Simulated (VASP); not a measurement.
Wanted: the native input for a VASP 6.6.1 run.

| Property | Result |
| --- | --- |
| Task | single point |
| Functional | PBEsol |
| Dispersion | D4 |
| Potentials or basis | VASP PAW PBE potentials, release 64 (S, Mo_sv, Se) |
| Cutoff | 400 eV |
| k mesh | 9 × 9 × 1 |
| Occupations | gaussian, width 0.04 eV |
| Spin | no spin polarisation |
| Dipole correction | yes |
| Further INCAR settings | ALGO = Normal; EDIFF = 1e-06; NBANDS = 49; NELMDL = -8 |

The structure of MoSeS lies in POSCAR:

```
MoSeS
1.0
    5.3630928839      0.0000000000      0.0000000000
   -2.6815464420      4.6445746803      0.0000000000
    0.0000000000      0.0000000000     24.3366439943
S Mo Se
3 3 3
Direct
    0.5000000000      0.0000000000      0.5446205225
    0.1666666667      0.3333333333      0.5431478566
    0.8333333333      0.6666666667      0.5493914445
    0.8326642716      0.3323659621      0.6117477054
    0.4997016904      0.6673357284      0.6117477054
    0.1676340379      0.0002983096      0.6117477054
    0.5000000000      0.0000000000      0.6836345580
    0.1666666667      0.3333333333      0.6835184307
    0.8333333333      0.6666666667      0.6830452762
```

These files were run (other wordings do the same):

INCAR

```
SYSTEM = MoSeS
  ALGO = Normal
  DIPOL = 0.5 0.5 0.614
  EDIFF = 1E-6
  ENCUT = 400
  GGA = PS
  GGA_COMPAT = .FALSE.
  IDIPOL = 3
  ISIF = 2
  ISMEAR = 0
  IVDW = 13
  LASPH = .TRUE.
  LCHARG = .FALSE.
  LDIPOL = .TRUE.
  LREAL = .FALSE.
  LWAVE = .FALSE.
  NBANDS = 49
  NELM = 120
  NELMDL = -8
  PREC = Accurate
  SIGMA = 0.04
```

KPOINTS

```
k-points
0
G
  9 9 1
  0 0 0
```

Potentials or basis: VASP PAW PBE potentials, release 64 (S, Mo_sv, Se).

Run with:

```console
$ cat potpaw_PBE.64/S/POTCAR potpaw_PBE.64/Mo_sv/POTCAR potpaw_PBE.64/Se/POTCAR > POTCAR
$ mpirun -np 1 vasp_std > vasp.out
```

Results of the run:

```json
{"Largest force": "1.514 eV/Å", "Band gap on the k mesh": "1.49 eV", "Dispersion energy per atom": "-0.189 eV"}
```

Caveat: the PAW data sets were made with another functional, which shifts forces and pressure a little.

Run time: 8.7 min on 1 thread of AMD EPYC 7R13 Processor (Zen 3), on a shared host, peak memory 0.59 GiB.
